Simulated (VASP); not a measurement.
A run of VASP 6.6.1 is set up as follows.

The input POSCAR:

```
TlH2O2
1.0
   -0.0922150000      0.0000000000      3.4749460000
    5.7840870000      0.0000000000      0.0000000000
    2.8459360000      5.2198730000      1.7374730000
Tl H O
2 4 4
Direct
    0.8474600000      0.8474600000      0.3050800000
    0.1525400000      0.1525400000      0.6949200000
    0.1625320000      0.6759140000      0.6760900000
    0.8386220000      0.3520040000      0.3239100000
    0.8320000000      0.5000000000      0.0000000000
    0.2500000000      0.6660000000      0.0000000000
    0.4890000000      0.1150000000      0.0000000000
    0.2154000000      0.5994000000      0.5592000000
    0.7746000000      0.1586000000      0.4408000000
    0.9420000000      0.6870000000      0.0000000000
```

File INCAR.step1:

```
SYSTEM = TlH2O2
ALGO     = Normal         ! electronic algorithm
EDIFF    = 1E-5           ! SCF threshold, eV
ENCUT    = 520            ! plane-wave cutoff, eV
GGA      = PE             ! functional
GGA_COMPAT= .FALSE.      
ISIF     = 2              ! what is computed and relaxed
ISMEAR   = -1             ! smearing method
LASPH    = .TRUE.         ! aspherical terms in the spheres
LCHARG   = .FALSE.        ! write CHGCAR
LREAL    = .FALSE.        ! projectors in reciprocal space
LWAVE    = .TRUE.         ! write WAVECAR
NBANDS   = 38             ! bands
NELM     = 120            ! most SCF steps
PREC     = Accurate       ! precision mode
SIGMA    = 0.1            ! smearing width, eV
```

File INCAR.step2:

```
SYSTEM = TlH2O2
ALGO     = Normal         ! electronic algorithm
EDIFF    = 1E-6           ! SCF threshold, eV
ENCUT    = 520            ! plane-wave cutoff, eV
GGA      = PE             ! functional
GGA_COMPAT= .FALSE.      
HFSCREEN = 0.2079         ! screening, 1/A
ISIF     = 2              ! what is computed and relaxed
ISMEAR   = -1             ! smearing method
ISTART   = 1            
LASPH    = .TRUE.         ! aspherical terms in the spheres
LCHARG   = .FALSE.        ! write CHGCAR
LHFCALC  = .TRUE.         ! exact exchange
LREAL    = .FALSE.        ! projectors in reciprocal space
LWAVE    = .FALSE.        ! write WAVECAR
NBANDS   = 38             ! bands
NELM     = 120            ! most SCF steps
PREC     = Accurate       ! precision mode
PRECFOCK = Fast         
SIGMA    = 0.1            ! smearing width, eV
```

KPOINTS

```
k-points
0
G
  3 3 3
  0 0 0
```

Potentials or basis: VASP PAW PBE potentials, release 64 (Tl_d, H, O).

Run with:

```bash
$ cat potpaw_PBE.64/Tl_d/POTCAR potpaw_PBE.64/H/POTCAR potpaw_PBE.64/O/POTCAR > POTCAR
$ cp INCAR.step1 INCAR
$ mpirun -np 1 vasp_std > vasp.out
$ cp INCAR.step2 INCAR
$ mpirun -np 1 vasp_std > vasp.out
```

Task: What does it give for the pressure?

Result: 9.7 GPa.

Task: Estimate the largest force.

Result: 6.469 eV/Å.

Forces on the atoms (eV/Å):
```
Tl   1.753 -0.943  0.008
Tl   1.753  0.943  0.008
H   -0.992 -0.426 -0.011
H   -0.992  0.426 -0.011
H    2.924  0.000  1.036
H    0.389  0.000 -3.438
O   -0.435  0.000  0.136
O    0.834  1.010  0.015
O    0.834 -1.010  0.015
O   -6.068  0.000  2.244
```

Caveat: the k points lie up to 0.64 Å⁻¹ apart; the PAW data sets were made with another functional, which shifts forces and pressure a little.

The HSE06 single point behind this (10 atoms in its input) needed 46 min (wall time) on one MPI rank of AMD EPYC 7R43 (Zen 3). The host was shared, so the time is rough.
